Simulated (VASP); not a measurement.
The system is CoH3.

```
Co H
1.0
    -2.59655    0.01530   -0.03206
    -0.03206    0.02229   -2.61902
     0.03059   -5.11587    0.04458
Co H
2 6
Direct
  0.02012 0.04061 0.99099
  0.03683 0.97420 0.51067
  0.99965 0.49256 0.74881
  0.99491 0.49599 0.27091
  0.48215 0.49839 0.49332
  0.48300 0.51126 0.98556
  0.48033 0.98414 0.73803
  0.50300 0.00285 0.26171
```

| Property | Result |
| --- | --- |
| Program | VASP 6.6.1 |
| Task | relaxation of cell and atoms |
| Functional | PBE |
| Potentials or basis | VASP PAW PBE potentials, release 64 (Co, H) |
| Cutoff | 600 eV |
| k mesh | 8 × 8 × 4 |
| Occupations | gaussian, width 0.2 eV |
| Spin | no spin polarisation |

At the start: pressure 8.7 GPa; volume 4.35 Å³/atom.

Q: Where does the relaxation end?

A: Over 18 steps the energy falls by 25.1 meV/atom and the volume is 4.59 Å³/atom (+5.5 %); space group P1 (No. 1, to 0.1 Å) before, Cm (No. 8, to 0.1 Å).

Step by step:
```tsv
step	energy change (eV)	largest force (eV/Å)	pressure (GPa)	volume (Å³)
1	0.0000	1.5901	8.71	34.78
2	-0.1259	0.4550	0.01	35.98
3	-0.1265	0.3650	0.50	35.90
4	-0.1477	0.2331	-0.63	36.08
5	-0.1672	0.2605	-2.77	36.46
6	-0.1806	0.1196	-0.12	36.02
7	-0.1817	0.0938	0.92	35.85
8	-0.1855	0.0871	0.61	35.94
9	-0.1888	0.0800	0.05	36.12
10	-0.1924	0.0773	0.08	36.21
11	-0.1943	0.1626	0.22	36.33
12	-0.1966	0.0698	0.22	36.43
13	-0.1969	0.1126	0.24	36.48
14	-0.1986	0.0765	0.05	36.58
15	-0.1996	0.0395	-0.21	36.75
16	-0.2002	0.0341	0.01	36.71
17	-0.2007	0.0386	0.36	36.65
18	-0.2010	0.0208	0.03	36.70
```

Final structure:
```
CELL_PARAMETERS angstrom
-2.66819 0.02995 -0.02524
-0.02511 0.02103 -2.62049
0.05946 -5.25041 0.04190
ATOMIC_POSITIONS crystal
Co 0.05452 0.02626 0.98651
Co 0.05622 0.02125 0.48617
H 0.00390 0.48163 0.76257
H 0.00489 0.48099 0.26019
H 0.46661 0.50191 0.49945
H 0.47571 0.48559 0.99904
H 0.46781 0.00067 0.75182
H 0.47034 0.00170 0.25426
```

Caveat: the run has no spin polarisation.

Time and hardware: the PBE cell relaxation behind this (8 atoms in its input) took 22 min of wall time on one MPI rank of Intel Xeon 8259CL. The command was `mpirun -np 1 vasp_std > vasp.out`. The host was shared with other jobs.
